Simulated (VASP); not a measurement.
# GaSb (F-43m) in VASP: single point with PBE+D3(BJ)

Aim: the single point of GaSb with PBE+D3(BJ).

All numbers are computed with VASP 6.6.1; they aren't measurements. Logs are shortened: lines on timing, memory, paths and dates and some standing lists are left out, and cuts for length are marked.

## (1) The cell of the first run

It takes space group F-43m (No. 216, cubic). The conventional cell has a = 6.137 Å, b = 6.137 Å, c = 6.137 Å, α = 90.00°, β = 90.00°, γ = 90.00°. Ga (site symmetry -43m) has 4 Sb at 2.66 Å within 3.5 Å. Sb (site symmetry -43m) has 4 Ga at 2.66 Å within 3.5 Å.

## (2) Single point, PBE+D3(BJ)

Input file INCAR:

```
PREC = Accurate ; ENCUT = 500
EDIFF = 1E-6 ; ISMEAR = 0
SIGMA = 0.1 ; LREAL = F
LASPH = T ; NELM = 120
ALGO = Normal ; ISIF = 2
LWAVE = F ; LCHARG = F
GGA = PE ; IVDW = 12
NBANDS = 16 ; GGA_COMPAT = F
```

Input file KPOINTS:

```
regular mesh
0
Gamma
  6 6 6
```

Input file POSCAR:

```
GaSb
1.0
    0.0000000000      3.0686043200      3.0686043200
    3.0686043200      0.0000000000      3.0686043200
    3.0686043200      3.0686043200      0.0000000000
Ga Sb
1 1
Direct
    0.0000000000      0.0000000000      0.0000000000
    0.2500000000      0.2500000000      0.2500000000
```

Potentials or basis: VASP PAW PBE potentials, release 64 (Ga_d, Sb).

Started as:

```bash
cat potpaw_PBE.64/Ga_d/POTCAR potpaw_PBE.64/Sb/POTCAR > POTCAR
mpirun -np 1 vasp_std > vasp.out
```

OUTCAR:

```text
PREC = Accurate
   ENCUT = 500
   EDIFF = 1E-6
   ISMEAR = 0
   LREAL = F
   LASPH = T
   NELM = 120
   ISIF = 2
   GGA = PE
   IVDW = 12
 IVDW          = 12

 ion  position               nearest neighbor table
   1  0.000  0.000  0.000-   2 2.66   2 2.66   2 2.66   2 2.66
   2  0.250  0.250  0.250-   1 2.66   1 2.66   1 2.66   1 2.66

  LATTYP: Found a face centered cubic cell.
 ALAT       =     6.1372086400

  Lattice vectors:

 A1 = (   0.0000000000,   3.0686043200,   3.0686043200)
 A2 = (   3.0686043200,   0.0000000000,   3.0686043200)
 A3 = (   3.0686043200,   3.0686043200,   0.0000000000)

Analysis of symmetry for initial positions (statically):
=====================================================================
 Subroutine PRICEL returns:
 Original cell was already a primitive cell.

 Routine SETGRP: Setting up the symmetry group for a
 face centered cubic supercell.

 Subroutine GETGRP returns: Found 24 space group operations
 (whereof 24 operations were pure point group operations)
 out of a pool of 48 trial point group operations.

The static configuration has the point symmetry T_d .

Analysis of symmetry for dynamics (positions and initial velocities):
=====================================================================
 Subroutine PRICEL returns:
 Original cell was already a primitive cell.

 Routine SETGRP: Setting up the symmetry group for a
 face centered cubic supercell.

 Subroutine GETGRP returns: Found 24 space group operations
 (whereof 24 operations were pure point group operations)
 out of a pool of 48 trial point group operations.

The dynamic configuration has the point symmetry T_d .

 Subroutine INISYM returns: Found 24 space group operations
 (whereof 24 operations are pure point group operations),
 and found     1 'primitive' translations

----------------------------------------------------------------------------------------

                                     Primitive cell

  volume of cell :      57.7900

  direct lattice vectors                    reciprocal lattice vectors
     0.000000000  3.068604320  3.068604320    -0.162940525  0.162940525  0.162940525
     3.068604320  0.000000000  3.068604320     0.162940525 -0.162940525  0.162940525
     3.068604320  3.068604320  0.000000000     0.162940525  0.162940525 -0.162940525

  length of vectors
     4.339661847  4.339661847  4.339661847     0.282221269  0.282221269  0.282221269

[... 70 lines left out ...]
   NELM   =    120;   NELMIN=  2; NELMDL= -5     # of ELM steps
   EDIFF  = 0.1E-05   stopping-criterion for ELM
   LREAL  =      F    real-space projection
   EDIFFG = 0.1E-04   stopping-criterion for IOM
   NSW    =      0    number of steps for IOM
   IBRION =     -1    ionic relax: 0-MD 1-quasi-New 2-CG
   NFREE  =      0    steps in history (QN), initial steepest desc. (CG)
   ISIF   =      2    stress and relaxation
   ISYM   =      2    0-nonsym 1-usesym 2-fastsym
   POTIM  = 0.5000    time-step for ionic-motion
   TEBEG  =    0.0;   TEEND  =   0.0 temperature during run
   PSTRESS=    0.0 pullay stress
   NELECT =      18.0000    total number of electrons
   NUPDOWN=      -1.0000    fix difference up-down
   EMIN   =  10.00;   EMAX   =-10.00  energy-range for DOS
   EFERMI =   0.00;   METHOD = LEGACY
   ISMEAR =     0;   SIGMA  =   0.10  broadening in eV -4-tet -1-fermi 0-gaus
   EFERMI_NEDOS =   21; number of points for ismear=-14 and -15
   IALGO  =     38    algorithm
   IMIX   =      4    mixing-type and parameters
     AMIX     =   0.40;   BMIX     =  1.00
     AMIX_MAG =   1.60;   BMIX_MAG =  1.00
  volume/ion in A,a.u.               =      28.89       194.99
  Fermi-wavevector in a.u.,A,eV,Ry     =   1.109723  2.097073 16.755387  1.231486
  Thomas-Fermi vector in A             =   2.246267
   LORBIT       =      0    0 simple, 1 ext, 2 COOP (PROOUT), +10 PAW based schemes
   GGA     = PE    functional components
   LHFCALC =     F    Hartree Fock is set to
   AEXX    =    0.0000 exact exchange contribution
   IVDW    =    12    specifies the selected vdW correction
   LEPSILON=     F    determine dielectric tensor
   LRPA    =     F    only Hartree local field effects (RPA)
 non-spin polarized calculation
 Gauss-broadening in eV      SIGMA  =   0.10
  energy-cutoff  :      500.00
  volume of cell :       57.79
 maximum number of plane-waves:      1484
   NGX = 15   NGY = 15   NGZ = 15

 number of electron      17.9999990 magnetization

 Free energy of the ion-electron system (eV)
  ---------------------------------------------------
  ext. energy  EPLUGINS =         0.00000000
  ---------------------------------------------------
  free energy    TOTEN  =        -7.32909423 eV

  energy without entropy =       -7.32827541  energy(sigma->0) =       -7.32868482

 E-fermi :   4.8229     XC(G=0):  -9.0426

 val. band max:        4.7821529690   @ k =   0.0000   0.0000   0.0000
 cond. band min:       5.1643029673   @ k =   0.5000   0.0000   0.0000
 fundamental gap:      0.3821499984
 Fermi energy:         4.8229442898

 k-point     1 :       0.0000    0.0000    0.0000
  band No.  band energies     occupation
      1     -10.2391      2.00000
      2     -10.2391      2.00000
      3     -10.2391      2.00000
      4     -10.1910      2.00000
      5     -10.1910      2.00000
      6      -6.6293      2.00000
[... 281 lines left out ...]
      3     -10.2166      2.00000
      4     -10.1985      2.00000
      5     -10.1893      2.00000
      6      -4.1787      2.00000
[... 8 lines left out ...]
     15      14.7600      0.00000
     16      16.1031      0.00000

------------------------ aborting loop because EDIFF is reached ----------------------------------------

 Edisp (eV)   -0.65813

 E8    (eV) :    -0.3086

  FORCE on cell =-STRESS in cart. coord.  units (eV):
  Direction    XX          YY          ZZ          XY          YZ          ZX
  --------------------------------------------------------------------------------------
  -------------------------------------------------------------------------------------
  Total      -0.01651    -0.01651    -0.01651     0.00000     0.00000     0.00000
  in kB      -0.45761    -0.45761    -0.45761     0.00000     0.00000     0.00000
  external pressure =       -0.46 kB  Pullay stress =        0.00 kB

 VOLUME and BASIS-vectors are now :
 -----------------------------------------------------------------------------
  energy-cutoff  :      500.00
  volume of cell :       57.79
      direct lattice vectors                 reciprocal lattice vectors
     0.000000000  3.068604320  3.068604320    -0.162940525  0.162940525  0.162940525
     3.068604320  0.000000000  3.068604320     0.162940525 -0.162940525  0.162940525
     3.068604320  3.068604320  0.000000000     0.162940525  0.162940525 -0.162940525

 POSITION                                       TOTAL-FORCE (eV/Angst)
 -----------------------------------------------------------------------------------
      0.00000      0.00000      0.00000        -0.000000     -0.000000     -0.000000
      1.53430      1.53430      1.53430         0.000000      0.000000      0.000000
 -----------------------------------------------------------------------------------
    total drift:                                0.000000      0.000000      0.000000

  FREE ENERGIE OF THE ION-ELECTRON SYSTEM (eV)
  ---------------------------------------------------
  free  energy   TOTEN  =        -7.9872211249 eV

  energy  without entropy=       -7.9864023069  energy(sigma->0) =       -7.98681172
```

OSZICAR:

```text
N       E                     dE             d eps       ncg     rms          rms(c)
DAV:   1     0.794078674330E+02    0.79408E+02   -0.83312E+03   512   0.137E+03
DAV:   2    -0.110953956081E+01   -0.80517E+02   -0.77180E+02   600   0.291E+02
DAV:   3    -0.727799161128E+01   -0.61685E+01   -0.61533E+01   624   0.649E+01
DAV:   4    -0.738158382350E+01   -0.10359E+00   -0.10358E+00   656   0.933E+00
DAV:   5    -0.738417835451E+01   -0.25945E-02   -0.25945E-02   664   0.127E+00    0.316E+00
DAV:   6    -0.734031866054E+01    0.43860E-01   -0.63947E-02   744   0.390E+00    0.189E+00
DAV:   7    -0.732746094961E+01    0.12858E-01   -0.38969E-02   576   0.155E+00    0.357E-01
DAV:   8    -0.732852489084E+01   -0.10639E-02   -0.44269E-03   664   0.743E-01    0.837E-02
DAV:   9    -0.732903134356E+01   -0.50645E-03   -0.67622E-04   584   0.201E-01    0.321E-02
DAV:  10    -0.732907421619E+01   -0.42873E-04   -0.46059E-05   632   0.410E-02    0.881E-03
DAV:  11    -0.732909329744E+01   -0.19081E-04   -0.26621E-05   568   0.358E-02    0.656E-03
DAV:  12    -0.732909422716E+01   -0.92972E-06   -0.16652E-06   656   0.882E-03
   1 F= -.79872211E+01 E0= -.79868117E+01  d E =-.818818E-03
```

stdout:

```text
POSCAR found type information on POSCAR GaSb
 POSCAR found :  2 types and       2 ions
 scaLAPACK will be used
 LDA part: xc-table for (Slater+PW92), standard interpolation
 POSCAR, INCAR and KPOINTS ok, starting setup
 FFT: planning ... GRIDC
 FFT: planning ... GRID_SOFT
 FFT: planning ... GRID
 WAVECAR not read
 entering main loop
```

Wall time 11 s (1 thread of Intel Xeon 8481C, shared host); peak memory 0.18 GiB.

What came out:

- Free energy: -7.9872 eV
- Pressure: 0.0 GPa
- Band gap on the k mesh: zero (filled and empty bands touch)
- Dispersion energy per atom: -0.329 eV

Caveat: semilocal functionals underestimate gaps, and a narrow one can read as zero; spin-orbit coupling is left out, which moves the levels of the heavy elements.

The gap in the log of VASP goes by the Fermi energy; the results here count the filled bands.